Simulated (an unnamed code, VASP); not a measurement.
**One calculation of SbRu, two programs**

The input INCAR:

```
SYSTEM = SbRu
PREC = Accurate
ENCUT = 500
EDIFF = 1E-7
ISMEAR = 0
SIGMA = 0.1
LREAL = .False.
LASPH = .True.
NELM = 120
ALGO = Normal
ISIF = 3
LWAVE = .False.
LCHARG = .False.
GGA = PE
IBRION = 2
NSW = 90
EDIFFG = -0.04
GGA_COMPAT = .False.
NELMIN = 4
```

KPOINTS

```
Automatic mesh
0
Gamma
  6 6 2
  0 0 0
```

The input POSCAR:

```
SbRu
1.0
    3.3214133400      0.0000000000      0.0000000000
   -1.6607066700      2.8764283300      0.0000000000
    0.0000000000      0.0000000000      8.3510394200
Sb Ru
2 2
Direct
    0.0000000000      0.0000000000      0.7651683700
    0.0000000000      0.0000000000      0.2348316300
    0.0000000000      0.0000000000      0.0000000000
    0.0000000000      0.0000000000      0.5000000000
```

Input for the unnamed code:

```yaml
crystal:
  lattice:
    - [3.32141334, 0.0, 0.0]
    - [-1.66070667, 2.87642833, 0.0]
    - [0.0, 0.0, 8.35103942]
  atoms:
    - { symbol: Sb, position: [0.0, 0.0, 0.76516837] }
    - { symbol: Sb, position: [0.0, 0.0, 0.23483163] }
    - { symbol: Ru, position: [0.0, 0.0, 0.0] }
    - { symbol: Ru, position: [0.0, 0.0, 0.5] }
basis:
  ecutwfc: 420
kpoints:
  mp_grid: { grid: [6, 6, 2] }
hamiltonian:
  xc: pbe
scf:
  occupations: { method: gaussian, width: 0.1 }
  lower_state_search: "off"
output:
  forces: true
  stress: true
  eigenvalues: true
relax:
  adjacent_minimum: "off"
  f_tol: 0.04
  max_steps: 70
  cell: { stress_tol: 0.4 }
```

Alike in both runs: task relaxation of cell and atoms; functional PBE; k mesh 6 × 6 × 2; occupations gaussian, width 0.1 eV; no spin polarisation.

|  | VASP | unnamed code |
| --- | --- | --- |
| version | VASP 6.6.1 | unnamed code |
| potentials or method | VASP PAW PBE potentials, release 64 (Sb, Ru_pv) | scalar-relativistic, plane waves, PAW |
| plane-wave cutoff (eV) | 500 | 420 |
| valence electrons in the cell | 38 | 62 |

The unnamed code gave:

- gap on the k mesh at the Fermi level, each at its own relaxed structure (eV): none
- relaxed volume (Å³/atom): 20.31
- relaxed length of the cell vector where the two differ most in proportion (Å): 10.269

What did VASP give for the same quantities?

gap on the k mesh at the Fermi level, each at its own relaxed structure (eV): none; relaxed volume (Å³/atom): 20.39; relaxed length of the cell vector where the two differ most in proportion (Å): 10.211.

A gap of «none» marks a metal or a gap that the smearing closes. VASP's potentials hold 38 valence electrons a cell and the unnamed code's 62, so a difference there can come from the potentials and not from the codes.

The k mesh is coarse, so the values compare programs but aren't converged. Neither program's run includes spin-orbit coupling.

Time and hardware:

|  | unnamed code | VASP |
| --- | --- | --- |
| wall time | 19 s | not given |
| run on | 1 thread | 1 core |
| processor | Intel Xeon Platinum 8581C (Emerald Rapids) | Intel Xeon 8481C |
| launch command | `dft run input.yaml --threads 1 --pin off --max-ram 2560MiB --backend cpu --events-out ev --progress --plain --runs-dir out` | `mpirun -np 1 vasp_std > vasp.out` |

Each time is that of a single run on a host shared with other jobs, which can slow it. The unnamed code's time covers its whole relaxation, of 13 steps. The unnamed code was a development build.
